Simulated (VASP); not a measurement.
Write the native input for VASP 6.6.1 that does the following.

| Item | Value |
| --- | --- |
| Task | single point |
| Functional | LDA |
| Potentials or basis | VASP PAW LDA potentials, release 64 (Pd_sv_GW) |
| Cutoff | 630 eV |
| k mesh | 12 × 12 × 7 |
| Occupations | fermi-dirac, width 0.05 eV |
| Spin | no spin polarisation |
| Dipole correction | no |
| Further INCAR settings | ALGO = Normal; EDIFF = 1e-06; NBANDS = 25 |

The structure of Pd lies in POSCAR:

```
Pd
1.0
    2.7983685316      0.0000000000      0.0000000000
   -1.3991842658      2.4234582375      0.0000000000
    0.0000000000      0.0000000000      4.5333570212
Pd
2
Direct
    0.2333333333      0.6166666667      0.1750000000
    0.7666666667      0.3833333333      0.8250000000
```

One way to write it, as run:

INCAR

```
ALGO = Normal
EDIFF = 1E-6
ENCUT = 630
GGA = CA
GGA_COMPAT = False
ISIF = 2
ISMEAR = -1
LASPH = True
LCHARG = True
LELF = True
LREAL = False
LVHAR = True
LWAVE = False
NBANDS = 25
NELM = 120
PREC = Accurate
SIGMA = 0.05
```

KPOINTS

```
k-points
0
Gamma
  12 12 7
```

Potentials or basis: VASP PAW LDA potentials, release 64 (Pd_sv_GW).

The run is started by

```console
$ cat potpaw_LDA.64/Pd_sv_GW/POTCAR > POTCAR
$ mpirun -np 1 vasp_std > vasp.out
```

Results of the run:

* Pressure: 61.4 GPa
* Largest force: 17.843 eV/Å
* Band gap on the k mesh: zero (bands 18 and 19 overlap by 0.98 eV)

Caveat: the stress differs along the axes, from 22 to 110 GPa; forces of over 1 eV/Å act on the atoms, so gaps and moduli don't describe the material at rest.

It took 99 s on 1 thread of Intel(R) Xeon(R) 6975P-C (Granite Rapids) (shared host), peak memory 0.37 GiB.
